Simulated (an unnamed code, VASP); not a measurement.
**GaP in VASP and in the unnamed code**

File POSCAR:

```
GaP
1.0
    0.0000000000      2.7933812500      2.7252500000
    2.7933812500      0.0000000000      2.7252500000
    2.7933812500      2.7933812500      0.0000000000
Ga P
1 1
Direct
    0.0000000000      0.0000000000      0.0000000000
    0.7500000000      0.7500000000      0.7500000000
```

INCAR.step1

```
  PREC = Accurate
  ENCUT = 520
  ISMEAR = 0
  SIGMA = 0.05
  LREAL = False
  LASPH = True
  NELM = 100
  NBANDS = 16
  GGA = PE
  ALGO = Normal
  EDIFF = 1E-4
  LWAVE = True
  LCHARG = False
```

The input INCAR.step2:

```
  PREC = Accurate
  ENCUT = 520
  EDIFF = 1E-7
  ISMEAR = 0
  SIGMA = 0.05
  LREAL = False
  LASPH = True
  NELM = 100
  ALGO = Normal
  ISIF = 2
  LWAVE = False
  LCHARG = False
  METAGGA = R2SCAN
  LMIXTAU = True
  NBANDS = 16
  ISTART = 1
```

The input KPOINTS:

```
Automatic mesh
0
Gamma
  8 8 8
```

Input for the unnamed code:

```yaml
crystal:
  lattice:
    - [0.0, 2.79338125, 2.72525]
    - [2.79338125, 0.0, 2.72525]
    - [2.79338125, 2.79338125, 0.0]
  atoms:
    - { symbol: Ga, position: [0.0, 0.0, 0.0] }
    - { symbol: P, position: [0.75, 0.75, 0.75] }
basis:
  ecutwfc: 500
kpoints:
  mp_grid: { grid: [8, 8, 8] }
hamiltonian:
  xc: r2scan
scf:
  occupations: { method: gaussian, width: 0.05 }
output:
  forces: true
  stress: true
  eigenvalues: true
  write_density: true
  write_potential: true
  elf: true
  volumetric_format: npy
```

Change from the starting cell: strain +0.025 along x and y, +0.000 along z, atoms carried along.

Alike in both runs: task single point; functional r2SCAN; k mesh 8 × 8 × 8; occupations gaussian, width 0.05 eV; no spin polarisation.

|  | VASP | unnamed code |
| --- | --- | --- |
| version | VASP 6.6.1 | unnamed code |
| potentials or method | VASP PAW PBE potentials, release 64 (Ga_d, P) | scalar-relativistic, plane waves, PAW |
| plane-wave cutoff (eV) | 520 | 500 |
| valence electrons in the cell | 18 | 18 |

```csv
,VASP,unnamed code,unnamed code less VASP
gap on the k mesh at the Fermi level (eV),1.73,1.72,-0.008
least direct gap on the mesh (eV),1.82,1.84,+0.019
pressure (GPa),-3.9,-3.9,+0.06
"traceless stress, the component that is largest in VASP (GPa)",1.28,1.27,-0.005
```

VASP's potentials were made for PBE, not for r2SCAN. With one functional, cell and mesh, what is left measures potentials, basis and numerics.

Time and hardware:

- unnamed code: 5.5 s of wall time on 2 threads of an Arm Neoverse V1, started by `dft run input.yaml --threads 2 --pin off --max-ram 5120MiB --backend cpu --events-out ev --progress --plain --runs-dir out`.

Each time is that of a single run on a host shared with other jobs, which can slow it. A run may also have computed things that aren't shown. The unnamed code was a development build.
